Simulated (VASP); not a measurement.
# Sn3Pb5Se8 (R-3m) in VASP: further runs, part 2 of 2

VASP 6.6.1. The steps go on from the part before.

### Step 4. Band structure, r2SCAN

INCAR reads:

```
SYSTEM = Sn3Pb5Se8
ALGO = Normal
EDIFF = 1E-6
ENCUT = 520
ISIF = 2
ISMEAR = 0
KPAR = 4
LASPH = .True.
LCHARG = .False.
LMIXTAU = .True.
LREAL = .False.
LWAVE = .False.
METAGGA = R2SCAN
NBANDS = 94
NELM = 80
PREC = Accurate
SIGMA = 0.03
```

KPOINTS reads:

```
k-points
0
Gamma
  6 6 5
  0 0 0
```

POSCAR reads:

```
Sn3Pb5Se8                               
1.0
    0.0000000000      6.0480701554     -6.0480701554
   -6.0480701554     -0.0000000000     -6.0480701554
   -6.0486465227      6.0486465227      0.0005763673
  Sn              Pb              Se            
     3     5     8
Direct
     0.5000000000000000    0.5000000000000000    0.0000000000000000
     1.0000000000000000    0.5000000000000000    0.0000000000000000
     0.5000000000000000    1.0000000000000000    0.0000000000000000
     1.0000000000000000    1.0000000000000000    0.0000000000000000
     0.5000000000000000    0.5000000000000000    0.5000000000000000
     1.0000000000000000    0.5000000000000000    0.5000000000000000
     0.5000000000000000    1.0000000000000000    0.5000000000000000
     1.0000000000000000    1.0000000000000000    0.5000000000000000
     0.7499994581171673    0.7499994581171673    0.2444674358514445
     0.2555336479142208    0.7499994581171673    0.2444674358514445
     0.7499994581171673    0.2555336479142208    0.2444674358514445
     0.2527426972717519    0.2527426972717519    0.2417719081847443
     0.7472573027282481    0.7472573027282481    0.7582280918152556
     0.2500005418828327    0.7444663520857792    0.7555325641485554
     0.7444663520857792    0.2500005418828327    0.7555325641485554
     0.2500005418828327    0.2500005418828327    0.7555325641485554
```

KPOINTS_OPT reads:

```
explicit points
6
Reciprocal
 0.0000000000  0.0000000000  0.0000000000 1
 0.3750000000  0.3750000000  0.7500000000 1
 0.5000000000  0.5000000000  0.5000000000 1
 0.6250000000  0.2500000000  0.6250000000 1
 0.5000000000  0.2500000000  0.7500000000 1
 0.5000000000  0.0000000000  0.5000000000 1
```

Potentials or basis: VASP PAW PBE potentials, release 64 (Sn_d, Pb_d, Se).

Command:

```bash
$ cat potpaw_PBE.64/Sn_d/POTCAR potpaw_PBE.64/Pb_d/POTCAR potpaw_PBE.64/Se/POTCAR > POTCAR
$ mpirun -np 4 vasp_std > vasp.out
```

OUTCAR:

```text
SYSTEM = Sn3Pb5Se8
   EDIFF = 1E-6
   ENCUT = 520
   ISIF = 2
   ISMEAR = 0
   LASPH = .True.
   LREAL = .False.
   METAGGA = R2SCAN
   NELM = 80
   PREC = Accurate

 ion  position               nearest neighbor table
   1  0.500  0.500  0.000-  10 2.99  11 2.99  14 2.99  15 2.99  12 2.99  13 2.99
   2  0.000  0.500  0.000-   9 2.99  16 2.99  14 2.99  11 2.99  12 2.99  13 2.99
   3  0.500  0.000  0.000-   9 2.99  16 2.99  15 2.99  10 2.99  12 2.99  13 2.99
   4  0.000  0.000  0.000-   9 3.02  10 3.02  11 3.02  14 3.02  15 3.02  16 3.02
   5  0.500  0.500  0.500-   9 3.02  16 3.02  11 3.02  14 3.02  15 3.02  10 3.02
   6  0.000  0.500  0.500-  12 3.06  13 3.06  10 3.06  15 3.06   9 3.06  16 3.06
[... 8 lines left out ...]
  15  0.744  0.250  0.756-   1 2.99   3 2.99   5 3.02   4 3.02   6 3.06   8 3.06
  16  0.250  0.250  0.756-   2 2.99   3 2.99   5 3.02   4 3.02   6 3.06   7 3.06

  LATTYP: Found a trigonal (rhomboedric) cell.
 ALAT       =     8.5540779658
 COS(alpha) =     0.5000952864

  Lattice vectors:

 A1 = (  -6.0486465227,   0.0005763673,   6.0486465227)
 A2 = (  -0.0005763673,   6.0486465227,   6.0486465227)
 A3 = (  -6.0486465227,   6.0486465227,   0.0005763673)

[... 232 lines left out ...]
  band No.  band energies     occupation
      1     -16.8529      2.00000
      2     -16.8463      2.00000
      3     -16.8462      2.00000
      4     -16.8346      2.00000
      5     -16.8346      2.00000
      6     -16.8336      2.00000
[... 2269 lines left out ...]
     91       8.9849      0.00000
     92       9.0330      0.00000

 [... further k-points ...]

 [bands above 92 left out]

------------------------ aborting loop because EDIFF is reached ----------------------------------------

  FORCE on cell =-STRESS in cart. coord.  units (eV):
  Direction    XX          YY          ZZ          XY          YZ          ZX
  --------------------------------------------------------------------------------------
  -------------------------------------------------------------------------------------
  Total        5.5789856      5.5789856      5.5789856     -0.0063236      0.0063236     -0.0063236
  in kB       20.1986940     20.1986940     20.1986940     -0.0228945      0.0228945     -0.0228945
  external PRESSURE =      20.1986940 kB  Pullay stress =       0.0000000 kB

 VOLUME and BASIS-vectors are now :
 -----------------------------------------------------------------------------
  energy-cutoff  :      520.00
  volume of cell :      442.53
      direct lattice vectors                 reciprocal lattice vectors
     0.000000000  6.048070155 -6.048070155     0.082667060  0.082674937 -0.082667060
    -6.048070155  0.000000000 -6.048070155    -0.082674937 -0.082667060 -0.082667060
    -6.048646523  6.048646523  0.000576367    -0.082659183  0.082659183  0.082659183

 POSITION                                       TOTAL-FORCE (eV/Angst)
 -----------------------------------------------------------------------------------
     -3.02404      3.02404     -6.04807        -0.000000     -0.000000      0.000000
     -3.02404      0.00000     -3.02404        -0.000000      0.000000      0.000000
      0.00000      3.02404     -3.02404        -0.000000      0.000000      0.000000
      0.00000      0.00000      0.00000        -0.000000      0.000000      0.000000
     -6.04836      6.04836     -6.04778        -0.000000      0.000000      0.000000
     -6.04836      3.02432     -3.02375        -0.000000      0.000000      0.000000
[... 8 lines left out ...]
     -6.08197      9.07253     -6.01417        -0.003562     -0.000195      0.003562
     -6.08197      6.08197     -3.02361        -0.003562      0.003562     -0.000195
 -----------------------------------------------------------------------------------
    total drift:                               -0.000000      0.000000     -0.000000

  FREE ENERGIE OF THE ION-ELECTRON SYSTEM (eV)
  ---------------------------------------------------
  free  energy   TOTEN  =      -479.1301372302 eV

  energy  without entropy=     -479.1296035906  energy(sigma->0) =     -479.12987041
```

OSZICAR:

```text
N       E                     dE             d eps       ncg     rms          rms(c)
DAV:   1     0.172644809259E+04    0.17264E+04   -0.70507E+04 10394   0.201E+03
DAV:   2    -0.799272900588E+02   -0.18064E+04   -0.17678E+04 10340   0.595E+02
DAV:   3    -0.469148934024E+03   -0.38922E+03   -0.36996E+03 12194   0.268E+02
[... 23 lines left out ...]
DAV:   2     0.256990644997E+05   -0.11009E+05     1128
DAV:   3     0.233528827861E+05   -0.23462E+04     1330
DAV:   4     0.231218855045E+05   -0.23100E+03     1344
DAV:   5     0.231103968652E+05   -0.11489E+02     1570
DAV:   6     0.231099811842E+05   -0.41568E+00     1690
DAV:   7     0.231099669603E+05   -0.14224E-01     1724
DAV:   8     0.231099662376E+05   -0.72268E-03     1696
DAV:   9     0.231099661902E+05   -0.47410E-04     1344
DAV:  10     0.231099661865E+05   -0.36634E-05      848
DAV:  11     0.231099661861E+05   -0.38530E-06      848
```

stdout:

```text
POSCAR found type information on POSCAR SnPbSe
 POSCAR found :  3 types and      16 ions
 scaLAPACK will be used
 -----------------------------------------------------------------------------
|                                                                             |
|                                                                             |
[... 23 lines left out ...]
 -----------------------------------------------------------------------------

 POSCAR, INCAR and KPOINTS ok, starting setup
 FFT: planning ... GRIDC
 FFT: planning ... GRID_SOFT
 FFT: planning ... GRID
 WAVECAR not read
 entering main loop
 Start KPOINTS_OPT (optional k-point list driver)
k-point batch [1-6\6]
```

Run time: 69 min. Hardware: 4 MPI ranks of Intel Xeon Platinum 8259CL at 2.50GHz (Skylake/Cascade Lake), shared host; peak memory 2.9 GiB.

Results:

* Free energy: -479.1301 eV
* Pressure: 2.0 GPa
* Largest force: 0.005 eV/Å
* Band gap along the path: zero within the smearing

Forces in eV/Å, atoms in the order of the input:
```
Sn   0.000  0.000  0.000
Sn   0.000  0.000  0.000
Sn   0.000  0.000  0.000
Pb   0.000  0.000  0.000
Pb   0.000  0.000  0.000
Pb   0.000  0.000  0.000
Pb   0.000  0.000  0.000
Pb   0.000  0.000  0.000
Se   0.004 -0.004  0.000
Se   0.004  0.000 -0.004
Se   0.000 -0.004 -0.004
Se   0.001 -0.001 -0.001
Se  -0.001  0.001  0.001
Se   0.000  0.004  0.004
Se  -0.004  0.000  0.004
Se  -0.004  0.004  0.000
```

Levels at points of the mesh, in eV from the Fermi level:
```csv
k point,band 77,band 78,band 79,band 80,band 81,band 82,band 83,band 84
"(0.00, 0.00, 0.00)",-0.45,-0.02,-0.01,0.01,0.01,0.01,0.02,0.02
"(0.50, 0.00, 0.00)",-2.43,-2.27,-1.40,-1.36,1.91,2.06,2.49,2.51
"(0.50, 0.50, 0.00)",-1.30,-0.96,-0.86,-0.79,1.08,1.13,1.16,1.17
```

Caveat: the PAW data sets were made with another functional, which shifts forces and pressure a little; spin-orbit coupling is left out, which moves the levels of the heavy elements.

### Step 5. Band structure, TB-mBJ

POSCAR is that of step 4.

INCAR.step1 reads:

```
SYSTEM = Sn3Pb5Se8
ALGO = Normal
EDIFF = 1E-5
ENCUT = 520
GGA = PE
ISIF = 2
ISMEAR = 0
KPAR = 4
LASPH = .True.
LCHARG = .False.
LREAL = .False.
LWAVE = .True.
NBANDS = 94
NELM = 80
PREC = Accurate
SIGMA = 0.03
```

INCAR.step2 reads:

```
SYSTEM = Sn3Pb5Se8
ALGO = Normal
EDIFF = 1E-6
ENCUT = 520
ISIF = 2
ISMEAR = 0
ISTART = 1
KPAR = 4
LASPH = .True.
LCHARG = .False.
LREAL = .False.
LWAVE = .False.
METAGGA = MBJ
NBANDS = 94
NELM = 80
PREC = Accurate
SIGMA = 0.03
```

KPOINTS is that of step 4.

KPOINTS_OPT is that of step 4.

Potentials or basis: VASP PAW PBE potentials, release 64 (Sn_d, Pb_d, Se).

Command:

```bash
$ cat potpaw_PBE.64/Sn_d/POTCAR potpaw_PBE.64/Pb_d/POTCAR potpaw_PBE.64/Se/POTCAR > POTCAR
$ cp INCAR.step1 INCAR
$ mpirun -np 4 vasp_std > vasp.out
$ cp INCAR.step2 INCAR
$ mpirun -np 4 vasp_std > vasp.out
```

OUTCAR:

```text
SYSTEM = Sn3Pb5Se8
   EDIFF = 1E-6
   ENCUT = 520
   ISIF = 2
   ISMEAR = 0
   ISTART = 1
   LASPH = .True.
   LREAL = .False.
   METAGGA = MBJ
   NELM = 80
   PREC = Accurate

 ion  position               nearest neighbor table
   1  0.500  0.500  0.000-  10 2.99  11 2.99  14 2.99  15 2.99  12 2.99  13 2.99
   2  0.000  0.500  0.000-   9 2.99  16 2.99  14 2.99  11 2.99  12 2.99  13 2.99
   3  0.500  0.000  0.000-   9 2.99  16 2.99  15 2.99  10 2.99  12 2.99  13 2.99
   4  0.000  0.000  0.000-   9 3.02  10 3.02  11 3.02  14 3.02  15 3.02  16 3.02
   5  0.500  0.500  0.500-   9 3.02  16 3.02  11 3.02  14 3.02  15 3.02  10 3.02
   6  0.000  0.500  0.500-  12 3.06  13 3.06  10 3.06  15 3.06   9 3.06  16 3.06
[... 8 lines left out ...]
  15  0.744  0.250  0.756-   1 2.99   3 2.99   5 3.02   4 3.02   6 3.06   8 3.06
  16  0.250  0.250  0.756-   2 2.99   3 2.99   5 3.02   4 3.02   6 3.06   7 3.06

  LATTYP: Found a trigonal (rhomboedric) cell.
 ALAT       =     8.5540779658
 COS(alpha) =     0.5000952864

  Lattice vectors:

[... 232 lines left out ...]
 fundamental gap:      0.2314802580
 Fermi energy:         6.1511577044

 k-point     1 :       0.0000    0.0000    0.0000
  band No.  band energies     occupation
      1     -16.5780      2.00000
      2     -16.5725      2.00000
      3     -16.5725      2.00000
      4     -16.5641      2.00000
      5     -16.5641      2.00000
      6     -16.5624      2.00000
[... 2269 lines left out ...]
     91       9.2318      0.00000
     92       9.3030      0.00000

 [... further k-points ...]

 [bands above 92 left out]

------------------------ aborting loop because EDIFF is reached ----------------------------------------

  FORCE on cell =-STRESS in cart. coord.  units (eV):
  Direction    XX          YY          ZZ          XY          YZ          ZX
  --------------------------------------------------------------------------------------
  -------------------------------------------------------------------------------------
  Total     -431.8558652   -431.8558652   -431.8558652      0.0145480     -0.0145480      0.0145480
  in kB    -1563.5323524  -1563.5323524  -1563.5323524      0.0526710     -0.0526710      0.0526710
  external PRESSURE =   -1563.5323524 kB  Pullay stress =       0.0000000 kB

 VOLUME and BASIS-vectors are now :
 -----------------------------------------------------------------------------
  energy-cutoff  :      520.00
  volume of cell :      442.53
      direct lattice vectors                 reciprocal lattice vectors
     0.000000000  6.048070155 -6.048070155     0.082667060  0.082674937 -0.082667060
    -6.048070155  0.000000000 -6.048070155    -0.082674937 -0.082667060 -0.082667060
    -6.048646523  6.048646523  0.000576367    -0.082659183  0.082659183  0.082659183

 POSITION                                       TOTAL-FORCE (eV/Angst)
 -----------------------------------------------------------------------------------
     -3.02404      3.02404     -6.04807        -0.000000      0.000000     -0.000000
     -3.02404      0.00000     -3.02404        -0.000000      0.000000      0.000000
      0.00000      3.02404     -3.02404        -0.000000      0.000000      0.000000
      0.00000      0.00000      0.00000        -0.000000      0.000000      0.000000
     -6.04836      6.04836     -6.04778        -0.000000      0.000000      0.000000
     -6.04836      3.02432     -3.02375        -0.000000      0.000000      0.000000
[... 8 lines left out ...]
     -6.08197      9.07253     -6.01417         0.036759      0.000089     -0.036759
     -6.08197      6.08197     -3.02361         0.036759     -0.036759      0.000089
 -----------------------------------------------------------------------------------
    total drift:                               -0.000000      0.000000     -0.000000

  FREE ENERGIE OF THE ION-ELECTRON SYSTEM (eV)
  ---------------------------------------------------
  free  energy   TOTEN  =      7615.1609270468 eV

  energy  without entropy=     7615.1609270469  energy(sigma->0) =     7615.16092705
```

OUTCAR.step1:

```text
SYSTEM = Sn3Pb5Se8
   EDIFF = 1E-5
   ENCUT = 520
   GGA = PE
   ISIF = 2
[... 2574 lines left out ...]
     -6.04836      6.04836     -6.04778        -0.000000      0.000000      0.000000
     -6.04836      3.02432     -3.02375        -0.000000      0.000000      0.000000
[... 8 lines left out ...]
     -6.08197      9.07253     -6.01417        -0.004089     -0.000010      0.004089
     -6.08197      6.08197     -3.02361        -0.004089      0.004089     -0.000010
 -----------------------------------------------------------------------------------
    total drift:                               -0.000000      0.000000     -0.000000

  FREE ENERGIE OF THE ION-ELECTRON SYSTEM (eV)
  ---------------------------------------------------
  free  energy   TOTEN  =       -65.3475916218 eV

  energy  without entropy=      -65.3473149964  energy(sigma->0) =      -65.34745331
```

Wall time 42 min (4 MPI ranks of Intel Xeon Platinum 8259CL at 2.50GHz (Skylake/Cascade Lake), shared host); peak memory 2.6 GiB.

What came out:

```yaml
Band_gap_on_the_k_mesh: 0.23 eV
Band_gap_along_the_path: 0.23 eV
```

Caveat: spin-orbit coupling is left out, which moves the levels of the heavy elements.

### Step 6. Band structure, TB-mBJ, spin-orbit coupling, no magnetisation

POSCAR is that of step 5.

INCAR.step1 reads:

```
SYSTEM = Sn3Pb5Se8
ALGO = Normal
EDIFF = 1E-5
ENCUT = 520
GGA = PE
GGA_COMPAT = .False.
ISIF = 2
ISMEAR = 0
LASPH = .True.
LCHARG = .False.
LORBIT = 11
LREAL = .False.
LSORBIT = .True.
LWAVE = .True.
MAGMOM = 0 0 0 0 0 0 0 0 0 0 0 0 0 0 0 0 0 0 0 0 0 0 0 0 0 0 0 0 0 0 0 0 0 0 0 0 0 0 0 0 0 0 0 0 0 0 0 0
NBANDS = 188
NELM = 80
PREC = Accurate
SIGMA = 0.03
```

INCAR.step2 reads:

```
SYSTEM = Sn3Pb5Se8
ALGO = Normal
EDIFF = 1E-6
ENCUT = 520
GGA_COMPAT = .False.
ISIF = 2
ISMEAR = 0
ISTART = 1
LASPH = .True.
LCHARG = .False.
LORBIT = 11
LREAL = .False.
LSORBIT = .True.
LWAVE = .False.
MAGMOM = 0 0 0 0 0 0 0 0 0 0 0 0 0 0 0 0 0 0 0 0 0 0 0 0 0 0 0 0 0 0 0 0 0 0 0 0 0 0 0 0 0 0 0 0 0 0 0 0
METAGGA = MBJ
NBANDS = 188
NELM = 80
PREC = Accurate
SIGMA = 0.03
```

KPOINTS reads:

```
k-points
0
Gamma
  3 3 3
  0 0 0
```

KPOINTS_OPT is that of step 5.

Potentials or basis: VASP PAW PBE potentials, release 64 (Sn_d, Pb_d, Se).

Command:

```bash
$ cat potpaw_PBE.64/Sn_d/POTCAR potpaw_PBE.64/Pb_d/POTCAR potpaw_PBE.64/Se/POTCAR > POTCAR
$ cp INCAR.step1 INCAR
$ mpirun -np 4 vasp_ncl > vasp.out
$ cp INCAR.step2 INCAR
$ mpirun -np 4 vasp_ncl > vasp.out
```

It took 65 min on 4 MPI ranks of Intel Xeon Platinum 8259CL at 2.50GHz (Skylake/Cascade Lake), shared host; peak memory 0.86 GiB.

Results (log left out):

```
Valence electrons inside the program's atomic spheres : Sn 11.86; Pb 11.74, 11.73 (each value once); Se 4.11, 4.10 (each value once)
```

### Step 7. Summary

| level | spin | k mesh | pressure (GPa) | largest force (eV/Å) |
| --- | --- | --- | --- | --- |
| PBEsol | off | 6 × 6 × 5 | 0.0 | - |
| PBEsol | SOC, no magnetisation | 3 × 3 × 3 | -0.6 | 0.03 |
| r2SCAN | off | 6 × 6 × 5 | 2.0 | 0.01 |
| TB-mBJ | off | 6 × 6 × 5 | - | - |
| TB-mBJ | SOC, no magnetisation | 3 × 3 × 3 | - | - |

Alike in all rows: task band structure; potentials or basis VASP PAW PBE potentials, release 64 (Sn_d, Pb_d, Se); cell as given; cutoff (eV) 520; smearing gaussian 0.03 eV.

The pressure there spans -0.6 GPa (PBEsol) to 2.0 GPa (r2SCAN); a positive pressure means that this level wants a larger cell, a negative one a smaller.

Caveats: the PAW data sets were made with another functional, which shifts forces and pressure a little (at least some runs); spin-orbit coupling is left out, which moves the levels of the heavy elements (at least some runs).

Absolute energies hang on the potentials; compare differences alone.
